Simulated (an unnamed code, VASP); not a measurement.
# TaF3: VASP beside the unnamed code

The input INCAR:

```
SYSTEM = TaF3
ALGO = Normal ; EDIFF = 1E-6
ENCUT = 600 ; GGA = PE
GGA_COMPAT = .FALSE. ; ISIF = 2
ISMEAR = -1 ; LASPH = .TRUE.
LCHARG = .FALSE. ; LREAL = .FALSE.
LWAVE = .FALSE. ; NBANDS = 24
NELM = 120 ; PREC = Accurate
SIGMA = 0.1
```

File KPOINTS:

```
k-points
0
G
  3 3 3
  0 0 0
```

The input POSCAR:

```
TaF3
1.0
    3.9012000000      0.0000000000      0.0000000000
    0.0000000000      3.9012000000      0.0000000000
    0.0000000000      0.0000000000      3.9012000000
Ta F
1 3
Direct
   -0.0028132431      0.0000850360      0.0012874187
    0.5154635625      0.0019810233      0.0024198381
   -0.0105439885      0.4910811474     -0.0150891166
    0.0218738710      0.0061281991      0.5004075290
```

Input for the unnamed code:

```yaml
crystal:
  lattice:
    - [3.9012, 0.0, 0.0]
    - [0.0, 3.9012, 0.0]
    - [0.0, 0.0, 3.9012]
  atoms:
    - { symbol: Ta, position: [-0.002813243099543003, 8.503598946452403e-05, 0.0012874187339290653] }
    - { symbol: F, position: [0.5154635624711108, 0.0019810233341338744, 0.002419838088937942] }
    - { symbol: F, position: [-0.010543988502352724, 0.4910811473611739, -0.015089116645826104] }
    - { symbol: F, position: [0.021873871011807062, 0.006128199064153171, 0.50040752899141] }
kpoints:
  mp_grid:
    grid: [3, 3, 3]
hamiltonian:
  xc: pbe
scf:
  occupations:
    method: fermi_dirac
output:
  forces: true
```

Alike in both runs: task single point; functional PBE; k mesh 3 × 3 × 3; no spin polarisation.

|  | VASP | unnamed code |
| --- | --- | --- |
| version | VASP 6.6.1 | unnamed code |
| potentials or method | VASP PAW PBE potentials, release 64 (Ta_pv, F) | plane waves, PAW |
| plane-wave cutoff (eV) | 600 | 420 |
| occupations | fermi-dirac, width 0.1 eV | fermi-dirac |
| valence electrons in the cell | 32 | 34 |

```csv
,VASP,unnamed code,unnamed code less VASP
rms of the force components (eV/Å),1.223,1.171,-0.0526
```

Atom by atom the forces differ by 0.053 eV/Å (rms over components). VASP's potentials hold 32 valence electrons a cell and the unnamed code's 34, so a difference there can come from the potentials and not from the codes.

The k mesh is coarse, so the values compare programs but aren't converged. Neither program's run includes spin-orbit coupling.
